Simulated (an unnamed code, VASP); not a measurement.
Two plane-wave programs on Ge3N4

Contents of INCAR:

```
SYSTEM = Ge3N4
PREC = Accurate
ENCUT = 600
EDIFF = 1E-6
ISMEAR = -1
SIGMA = 0.02
LREAL = .False.
LASPH = .True.
NELM = 120
ALGO = Normal
ISIF = 2
LWAVE = .False.
LCHARG = .False.
GGA = PE
NBANDS = 75
GGA_COMPAT = .False.
```

File KPOINTS:

```
regular mesh
0
Gamma
  6 6 8
  0 0 0
```

Contents of POSCAR:

```
Ge3N4
1.0
    8.0439263457      0.0000000000      0.0000000000
   -4.0219631729      6.9662445615      0.0000000000
    0.0000000000      0.0000000000      3.0800564272
Ge N
6 8
Direct
    0.2349386899      0.8286386337      0.7500000000
    0.4063000562      0.2349386899      0.2500000000
    0.8286386337      0.5936999438      0.2500000000
    0.1713613663      0.4063000562      0.7500000000
    0.5936999438      0.7650613101      0.7500000000
    0.7650613101      0.1713613663      0.2500000000
    0.3333333333      0.6666666667      0.7500000000
    0.6666666667      0.3333333333      0.2500000000
    0.9722062992      0.6693907671      0.7500000000
    0.3028155321      0.9722062992      0.2500000000
    0.6693907671      0.6971844679      0.2500000000
    0.3306092329      0.3028155321      0.7500000000
    0.0277937008      0.3306092329      0.2500000000
    0.6971844679      0.0277937008      0.7500000000
```

Input for the unnamed code:

```yaml
crystal:
  lattice:
    - [8.0439263457, 0.0, 0.0]
    - [-4.0219631729, 6.9662445615, 0.0]
    - [0.0, 0.0, 3.0800564272]
  atoms:
    - { symbol: Ge, position: [0.2349386899, 0.8286386337, 0.75] }
    - { symbol: Ge, position: [0.4063000562, 0.2349386899, 0.25] }
    - { symbol: Ge, position: [0.8286386337, 0.5936999438, 0.25] }
    - { symbol: Ge, position: [0.1713613663, 0.4063000562, 0.75] }
    - { symbol: Ge, position: [0.5936999438, 0.7650613101, 0.75] }
    - { symbol: Ge, position: [0.7650613101, 0.1713613663, 0.25] }
    - { symbol: "N", position: [0.3333333333, 0.6666666667, 0.75] }
    - { symbol: "N", position: [0.6666666667, 0.3333333333, 0.25] }
    - { symbol: "N", position: [0.9722062992, 0.6693907671, 0.75] }
    - { symbol: "N", position: [0.3028155321, 0.9722062992, 0.25] }
    - { symbol: "N", position: [0.6693907671, 0.6971844679, 0.25] }
    - { symbol: "N", position: [0.3306092329, 0.3028155321, 0.75] }
    - { symbol: "N", position: [0.0277937008, 0.3306092329, 0.25] }
    - { symbol: "N", position: [0.6971844679, 0.0277937008, 0.75] }
kpoints:
  mp_grid: { grid: [6, 6, 8] }
  band_path:
    path:
      - [[0.0, 0.0, 0.0], [0.5, 9.962633503612e-17, 1.761310868739e-19], [0.3333333333333, 0.3333333333333, 3.522621737464e-19], [0.0, 0.0, 0.0], [1.32238661697e-46, -6.803082489548e-35, 0.5], [0.5, 1.005271155384e-16, 0.5], [0.3333333333333, 0.3333333333333, 0.5], [1.32238661697e-46, -6.803082489548e-35, 0.5]]
      - [[0.5, 1.005271155384e-16, 0.5], [0.5, 9.962633503612e-17, 1.761310868739e-19]]
      - [[0.3333333333333, 0.3333333333333, 0.5], [0.3333333333333, 0.3333333333333, 3.522621737464e-19]]
    npoints: 10
hamiltonian:
  xc: pbe
scf:
  occupations: { method: fermi_dirac, width: 0.02 }
  n_extra_bands: 7
output:
  forces: true
  stress: true
  eigenvalues: true
```

Alike in both runs: task single point; functional PBE; k mesh 6 × 6 × 8; occupations fermi-dirac, width 0.02 eV; no spin polarisation.

```csv
,VASP,unnamed code
version,VASP 6.6.1,unnamed code
potentials or method,"VASP PAW PBE potentials, release 64 (Ge_d, N)","plane waves, PAW"
plane-wave cutoff (eV),600,420
valence electrons in the cell,124,124
```

The unnamed code gave:

```
gap on the k mesh at the Fermi level (eV)                     : 2.19
pressure (GPa)                                                : 6.4
traceless stress, the component that is largest in VASP (GPa) : 0.38
rms of the force components (eV/Å)                            : 0.029
```

Question: Estimate VASP's values.

Answer: gap on the k mesh at the Fermi level (eV): 2.20; pressure (GPa): 5.7; traceless stress, the component that is largest in VASP (GPa): 0.33; rms of the force components (eV/Å): 0.026.

Atom by atom the forces differ by 0.004 eV/Å (rms over components). The functional is the same, so the differences come from potentials, cutoffs and numerics.

Run times:

|  | unnamed code | VASP |
| --- | --- | --- |
| wall time | 4.5 s | not given |
| run on | 2 threads | 1 core |
| processor | AMD EPYC 7R13 (Zen 3) | Intel Xeon Platinum 8259CL (Skylake/Cascade Lake) |
| GPUs | 1 NVIDIA H100 GPU | none |
| launch command | not recorded | `mpirun -np 1 vasp_std > vasp.out` |

Each time is that of a single run on a shared host, so it is rough. A run may also have computed things that aren't shown. The unnamed code was a development build.
